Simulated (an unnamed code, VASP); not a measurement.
Two plane-wave programs on GaN

File INCAR:

```
SYSTEM = GaN
PREC = Accurate
ENCUT = 520
EDIFF = 1E-7
ISMEAR = 0
SIGMA = 0.05
LREAL = .False.
LASPH = .True.
NELM = 80
ALGO = Normal
ISIF = 2
LWAVE = .False.
LCHARG = .False.
GGA = PE
NBANDS = 16
```

Contents of KPOINTS:

```
Automatic mesh
0
Gamma
  12 12 12
  0 0 0
```

File POSCAR:

```
GaN
1.0
    0.2827500350      2.4033752978      2.4033752978
    2.4033752978      0.2827500350      2.4033752978
    2.4033752978      2.4033752978      0.2827500350
Ga N
1 1
Direct
    0.0000000000      0.0000000000      0.0000000000
    0.7500000000      0.7500000000      0.7500000000
```

Input for the unnamed code:

```yaml
crystal:
  lattice:
    - [0.282750035, 2.4033752978, 2.4033752978]
    - [2.4033752978, 0.282750035, 2.4033752978]
    - [2.4033752978, 2.4033752978, 0.282750035]
  atoms:
    - { symbol: Ga, position: [0.0, 0.0, 0.0] }
    - { symbol: "N", position: [0.75, 0.75, 0.75] }
basis:
  ecutwfc: 420
kpoints:
  mp_grid: { grid: [12, 12, 12] }
hamiltonian:
  xc: pbe
scf:
  occupations: { method: gaussian, width: 0.05 }
output:
  forces: true
  stress: true
  eigenvalues: true
```

Alike in both runs: task single point; functional PBE; k mesh 12 × 12 × 12; occupations gaussian, width 0.05 eV; no spin polarisation.

|  | VASP | unnamed code |
| --- | --- | --- |
| version | VASP 6.6.1 | unnamed code |
| potentials or method | VASP PAW PBE potentials, release 64 (Ga_d, N), cutoff 520 eV | scalar-relativistic, plane waves, PAW |
| valence electrons in the cell | 18 | 18 |

```tsv
	VASP	unnamed code	unnamed code less VASP
gap on the k mesh at the Fermi level (eV)	0.49	0.50	+0.009
least direct gap on the mesh (eV)	0.49	0.50	+0.009
pressure (GPa)	13.2	13.3	+0.04
traceless stress, the component that is largest in VASP (GPa)	-19.89	-19.84	+0.052
rms of the force components (eV/Å)	0.391	0.404	+0.0127
```

Atom by atom the forces differ by 0.013 eV/Å (rms over components). The functional is the same, so the differences come from potentials, cutoffs and numerics.

Cost of the runs:

|  | unnamed code | VASP |
| --- | --- | --- |
| wall time | 7.3 s | not given |
| run on | 1 thread | 1 core |
| processor | Arm Neoverse V1 | Intel Xeon 6975P-C (Granite Rapids) |
| launch command | `dft run input.yaml --threads 1 --pin off --max-ram 2560MiB --backend cpu --events-out ev --progress --plain --runs-dir out` | `mpirun -np 1 vasp_std > vasp.out` |

Each run was timed once on a host shared with other jobs, which can slow it. A time includes anything else that the run computed. The unnamed code was a development build. These times show the scale of the cost.
